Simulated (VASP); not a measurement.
Set up this calculation in VASP 6.6.1, as the native input.

```
Task                   : single point
Functional             : r2SCAN
Potentials or basis    : VASP PAW PBE potentials, release 64 (K_sv, Ta_pv, O)
Cutoff                 : 660 eV
k mesh                 : 8 × 8 × 8
Occupations            : gaussian, width 0.02 eV
Spin                   : no spin polarisation
Dipole correction      : no
Further INCAR settings : ALGO = Normal; EDIFF = 1e-06; NBANDS = 27
```

KTaO3:

```
K Ta O
1.0
     3.98538    0.00000    0.00000
     0.00000    3.98538    0.00000
     0.00000    0.00000    3.98538
K Ta O
1 1 3
Direct
  0.50000 0.50000 0.50000
  0.00000 0.00000 0.00000
  0.50000 0.00000 0.00000
  0.00000 0.50000 0.00000
  0.00000 0.00000 0.50000
```

These files were run (other wordings do the same):

POSCAR

```
KTaO3
1.0
    3.9853843309      0.0000000000      0.0000000000
    0.0000000000      3.9853843309      0.0000000000
    0.0000000000      0.0000000000      3.9853843309
K Ta O
1 1 3
Direct
    0.5000000000      0.5000000000      0.5000000000
    0.0000000000      0.0000000000      0.0000000000
    0.5000000000      0.0000000000      0.0000000000
    0.0000000000      0.5000000000      0.0000000000
    0.0000000000      0.0000000000      0.5000000000
```

INCAR.step1

```
PREC = Accurate
ENCUT = 660
ISMEAR = 0
SIGMA = 0.02
LREAL = F
LASPH = T
NELM = 120
NBANDS = 27
GGA = PE
ALGO = Normal
EDIFF = 1E-5
LWAVE = T
LCHARG = F
GGA_COMPAT = F
```

INCAR.step2

```
PREC = Accurate
ENCUT = 660
EDIFF = 1E-6
ISMEAR = 0
SIGMA = 0.02
LREAL = F
LASPH = T
NELM = 120
ALGO = Normal
ISIF = 2
LWAVE = F
LCHARG = T
METAGGA = R2SCAN
LMIXTAU = T
LELF = T
LVHAR = T
NBANDS = 27
ISTART = 1
GGA_COMPAT = F
```

KPOINTS

```
regular mesh
0
Gamma
  8 8 8
```

Potentials or basis: VASP PAW PBE potentials, release 64 (K_sv, Ta_pv, O).

Run with:

```console
$ cat potpaw_PBE.64/K_sv/POTCAR potpaw_PBE.64/Ta_pv/POTCAR potpaw_PBE.64/O/POTCAR > POTCAR
$ cp INCAR.step1 INCAR
$ mpirun -np 1 vasp_std > vasp.out
$ cp INCAR.step2 INCAR
$ mpirun -np 1 vasp_std > vasp.out
```

It gave:

```json
{
 "Pressure": "1.5 GPa",
 "Band gap on the k mesh": "2.61 eV (least direct gap 3.26 eV)"
}
```

Caveat: the PAW data sets were made with another functional, which shifts forces and pressure a little; spin-orbit coupling is left out, which moves the levels of the heavy elements.

It took 7 min on 1 thread of Oxide Virtual Turin-like Processor (shared host), peak memory 0.24 GiB.
